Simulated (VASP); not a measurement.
# MgO (I4/mmm) in VASP: single point with r2SCAN

Aim: the single point of MgO with r2SCAN.

All numbers are computed with VASP 6.6.1; they aren't measurements. Logs are shortened: lines on timing, memory, paths and dates and some standing lists are left out, and cuts for length are marked.

## 1. The cell of the first run

It takes space group I4/mmm (No. 139, tetragonal). The conventional cell has a = 2.963 Å, b = 2.963 Å, c = 4.213 Å, α = 90.00°, β = 90.00°, γ = 90.00°. Within 2.8 Å of Mg (site symmetry 4/mmm) lie 6 O at 2.10 to 2.11 Å. O (site symmetry 4/mmm) has 6 Mg at 2.10 to 2.11 Å within 2.8 Å.

## 2. Single point, r2SCAN (epitaxial xy strain -0.3%)

File POSCAR:

```
MgO
1.0
    0.0000000000      2.0950200466      2.1066565368
    2.0950200466      0.0000000000      2.1066565368
    2.0950200466      2.0950200466      0.0000000000
Mg O
1 1
Direct
    0.0000000000      0.0000000000      0.0000000000
    0.5000000000      0.5000000000      0.5000000000
```

File INCAR.step1:

```
ALGO = Normal ; EDIFF = 1E-5
ENCUT = 920 ; GGA = PE
GGA_COMPAT = False ; ISMEAR = 0
LASPH = True ; LCHARG = False
LREAL = False ; LWAVE = True
NBANDS = 15 ; NELM = 120
PREC = Accurate ; SIGMA = 0.01
```

File INCAR.step2:

```
ALGO = Normal ; EDIFF = 1E-6
ENCUT = 920 ; GGA_COMPAT = False
ISIF = 2 ; ISMEAR = 0
ISTART = 1 ; LASPH = True
LCHARG = False ; LMIXTAU = True
LREAL = False ; LWAVE = False
METAGGA = R2SCAN ; NBANDS = 15
NELM = 120 ; PREC = Accurate
SIGMA = 0.01
```

File KPOINTS:

```
k-points
0
Gamma
  10 10 10
```

Potentials or basis: VASP PAW PBE potentials, release 64 (Mg_sv, O).

On the command line:

```bash
cat potpaw_PBE.64/Mg_sv/POTCAR potpaw_PBE.64/O/POTCAR > POTCAR
cp INCAR.step1 INCAR
mpirun -np 1 vasp_std > vasp.out
cp INCAR.step2 INCAR
mpirun -np 1 vasp_std > vasp.out
```

OUTCAR:

```text
EDIFF = 1E-6
   ENCUT = 920
   ISIF = 2
   ISMEAR = 0
   ISTART = 1
   LASPH = True
   LREAL = False
   METAGGA = R2SCAN
   NELM = 120
   PREC = Accurate

 ion  position               nearest neighbor table
   1  0.000  0.000  0.000-   2 2.10   2 2.10   2 2.10   2 2.10   2 2.11   2 2.11
   2  0.500  0.500  0.500-   1 2.10   1 2.10   1 2.10   1 2.10   1 2.11   1 2.11

  LATTYP: Found a body centered tetragonal cell.
 ALAT       =     2.9628057633
 C/A-ratio  =     1.4220686100

  Lattice vectors:

 A1 = (  -2.0950200466,   0.0000000000,   2.1066565368)
 A2 = (   2.0950200466,   0.0000000000,   2.1066565368)
 A3 = (   0.0000000000,   2.0950200466,  -2.1066565368)

Analysis of symmetry for initial positions (statically):
=====================================================================
 Subroutine PRICEL returns:
 Original cell was already a primitive cell.

 Routine SETGRP: Setting up the symmetry group for a
 body centered tetragonal supercell.

 Subroutine GETGRP returns: Found 16 space group operations
 (whereof 16 operations were pure point group operations)
 out of a pool of 16 trial point group operations.

The static configuration has the point symmetry D_4h.

Analysis of symmetry for dynamics (positions and initial velocities):
=====================================================================
 Subroutine PRICEL returns:
 Original cell was already a primitive cell.

 Routine SETGRP: Setting up the symmetry group for a
 body centered tetragonal supercell.

 Subroutine GETGRP returns: Found 16 space group operations
 (whereof 16 operations were pure point group operations)
 out of a pool of 16 trial point group operations.

The dynamic configuration has the point symmetry D_4h.

 Subroutine INISYM returns: Found 16 space group operations
 (whereof 16 operations are pure point group operations),
 and found     1 'primitive' translations

----------------------------------------------------------------------------------------

                                     Primitive cell

  volume of cell :      18.4927

  direct lattice vectors                    reciprocal lattice vectors
     0.000000000  2.095020047  2.106656537    -0.238661201  0.238661201  0.237342913
     2.095020047  0.000000000  2.106656537     0.238661201 -0.238661201  0.237342913
     2.095020047  2.095020047  0.000000000     0.238661201  0.238661201 -0.237342913

  length of vectors
     2.971045398  2.971045398  2.962805763     0.412613616  0.412613616  0.412613616

  position of ions in fractional coordinates (direct lattice)
[... 85 lines left out ...]
   ISIF   =      2    stress and relaxation
   ISYM   =      2    0-nonsym 1-usesym 2-fastsym
   POTIM  = 0.5000    time-step for ionic-motion
   TEBEG  =    0.0;   TEEND  =   0.0 temperature during run
   PSTRESS=    0.0 pullay stress
   NELECT =      16.0000    total number of electrons
   NUPDOWN=      -1.0000    fix difference up-down
   EMIN   =  10.00;   EMAX   =-10.00  energy-range for DOS
   EFERMI =   0.00;   METHOD = LEGACY
   ISMEAR =     0;   SIGMA  =   0.01  broadening in eV -4-tet -1-fermi 0-gaus
   EFERMI_NEDOS =   21; number of points for ismear=-14 and -15
   IALGO  =     38    algorithm
   IMIX   =      4    mixing-type and parameters
     AMIX     =   0.40;   BMIX     =  1.00
     AMIX_MAG =   1.60;   BMIX_MAG =  1.00
  volume/ion in A,a.u.               =       9.25        62.40
  Fermi-wavevector in a.u.,A,eV,Ry     =   1.559965  2.947906 33.109643  2.433490
  Thomas-Fermi vector in A             =   2.663246
   LORBIT       =      0    0 simple, 1 ext, 2 COOP (PROOUT), +10 PAW based schemes
   METAGGA = R2SCAN    functional components
   LHFCALC =     F    Hartree Fock is set to
   AEXX    =    0.0000 exact exchange contribution
   IVDW    =     0    specifies the selected vdW correction
   LEPSILON=     F    determine dielectric tensor
   LRPA    =     F    only Hartree local field effects (RPA)
 non-spin polarized calculation
 Gauss-broadening in eV      SIGMA  =   0.01
  energy-cutoff  :      920.00
  volume of cell :       18.49
 maximum number of plane-waves:      1219
 NGX is ok and might be reduce to    30

 number of electron      16.0000000 magnetization

 Free energy of the ion-electron system (eV)
  ---------------------------------------------------
  ext. energy  EPLUGINS =         0.00000000
  ---------------------------------------------------
  free energy    TOTEN  =       -16.15375625 eV

  energy without entropy =      -16.15375625  energy(sigma->0) =      -16.15375625

 E-fermi :   2.6725     XC(G=0): -12.0978

 val. band max:        2.5848482184   @ k =   0.0000   0.0000   0.0000
 cond. band min:       8.3256601198   @ k =   0.0000   0.0000   0.0000
 fundamental gap:      5.7408119014
 Fermi energy:         2.6725446379

 k-point     1 :       0.0000    0.0000    0.0000
  band No.  band energies     occupation
      1     -72.3559      2.00000
      2     -37.4440      2.00000
      3     -37.4401      2.00000
      4     -37.4401      2.00000
      5     -15.6621      2.00000
      6       2.5732      2.00000
      7       2.5732      2.00000
      8       2.5848      2.00000
      9       8.3257      0.00000
     10      19.4602      0.00000
     11      19.5200      0.00000
     12      19.5200      0.00000
     13      23.6359      0.00000
     14      25.3844      0.00000
[... 401 lines left out ...]
      2     -37.5047      2.00000
      3     -37.4646      2.00000
      4     -37.4618      2.00000
      5     -14.4395      2.00000
      6      -1.0203      2.00000
      7       1.2598      2.00000
      8       1.4791      2.00000
      9      13.3053      0.00000
     10      13.8125      0.00000
     11      17.4850      0.00000
     12      22.3079      0.00000
     13      22.5174      0.00000
     14      29.1022      0.00000
     15      31.2896      0.00000

 [... further k-points ...]
[... 5 lines left out ...]
  --------------------------------------------------------------------------------------
  -------------------------------------------------------------------------------------
  Total        0.1996676      0.1996676      0.0523912      0.0000000      0.0000000     -0.0000000
  in kB       17.2988801     17.2988801      4.5390919      0.0000000      0.0000000     -0.0000000
  external PRESSURE =      13.0456174 kB  Pullay stress =       0.0000000 kB

 VOLUME and BASIS-vectors are now :
 -----------------------------------------------------------------------------
  energy-cutoff  :      920.00
  volume of cell :       18.49
      direct lattice vectors                 reciprocal lattice vectors
     0.000000000  2.095020047  2.106656537    -0.238661201  0.238661201  0.237342913
     2.095020047  0.000000000  2.106656537     0.238661201 -0.238661201  0.237342913
     2.095020047  2.095020047  0.000000000     0.238661201  0.238661201 -0.237342913

 POSITION                                       TOTAL-FORCE (eV/Angst)
 -----------------------------------------------------------------------------------
      0.00000      0.00000      0.00000         0.000000      0.000000     -0.000000
      2.09502      2.09502      2.10666         0.000000      0.000000      0.000000
 -----------------------------------------------------------------------------------
    total drift:                                0.000000      0.000000      0.000000

  FREE ENERGIE OF THE ION-ELECTRON SYSTEM (eV)
  ---------------------------------------------------
  free  energy   TOTEN  =       -16.1537562518 eV

  energy  without entropy=      -16.1537562518  energy(sigma->0) =      -16.15375625
```

OSZICAR.step1:

```text
N       E                     dE             d eps       ncg     rms          rms(c)
DAV:   1     0.169753625639E+03    0.16975E+03   -0.14476E+04  3060   0.192E+03
DAV:   2    -0.725576076101E+01   -0.17701E+03   -0.16650E+03  3613   0.457E+02
DAV:   3    -0.133681736474E+02   -0.61124E+01   -0.60754E+01  3999   0.808E+01
DAV:   4    -0.134730677006E+02   -0.10489E+00   -0.10488E+00  3522   0.103E+01
DAV:   5    -0.134750639177E+02   -0.19962E-02   -0.19962E-02  3909   0.119E+00    0.862E+00
DAV:   6    -0.118887727226E+02    0.15863E+01   -0.25558E+00  3312   0.148E+01    0.281E+00
DAV:   7    -0.118768288960E+02    0.11944E-01   -0.13971E-01  3676   0.350E+00    0.172E+00
DAV:   8    -0.118670902174E+02    0.97387E-02   -0.38279E-02  3683   0.225E+00    0.344E-01
DAV:   9    -0.118658678690E+02    0.12223E-02   -0.37368E-03  3480   0.570E-01    0.100E-01
DAV:  10    -0.118660597233E+02   -0.19185E-03   -0.28766E-04  3767   0.184E-01    0.473E-02
DAV:  11    -0.118660506466E+02    0.90766E-05   -0.25107E-05  3816   0.489E-02
   1 F= -.11866051E+02 E0= -.11866051E+02  d E =-.489242E-38
```

Wall time 2.2 min (1 thread of Intel Xeon 6975P-C (Granite Rapids), shared host); peak memory 0.2 GiB.

Results:

```yaml
Free_energy: -16.1538 eV
Pressure: 1.3 GPa
Band_gap_on_the_k_mesh: 5.74 eV
```

Levels at points of the mesh, in eV from the valence-band top:
| k point | band 5 | band 6 | band 7 | band 8 | band 9 | band 10 | band 11 | band 12 |
| --- | --- | --- | --- | --- | --- | --- | --- | --- |
| (0.00, 0.00, 0.00) | -18.25 | -0.01 | -0.01 | 0.00 | 5.74 | 16.88 | 16.94 | 16.94 |
| (0.50, 0.00, 0.00) | -16.94 | -4.65 | -0.70 | -0.69 | 8.89 | 13.95 | 17.55 | 17.68 |
| (0.50, 0.50, 0.00) | -16.74 | -4.13 | -1.37 | -1.37 | 10.09 | 11.27 | 14.37 | 20.66 |
| (0.50, 0.00, 0.50) | -16.73 | -4.11 | -1.41 | -1.38 | 10.03 | 11.26 | 14.45 | 20.54 |

Caveat: the cell differs from its parent crystal (epitaxial xy strain -0.3%); the PAW data sets were made with another functional, which shifts forces and pressure a little.
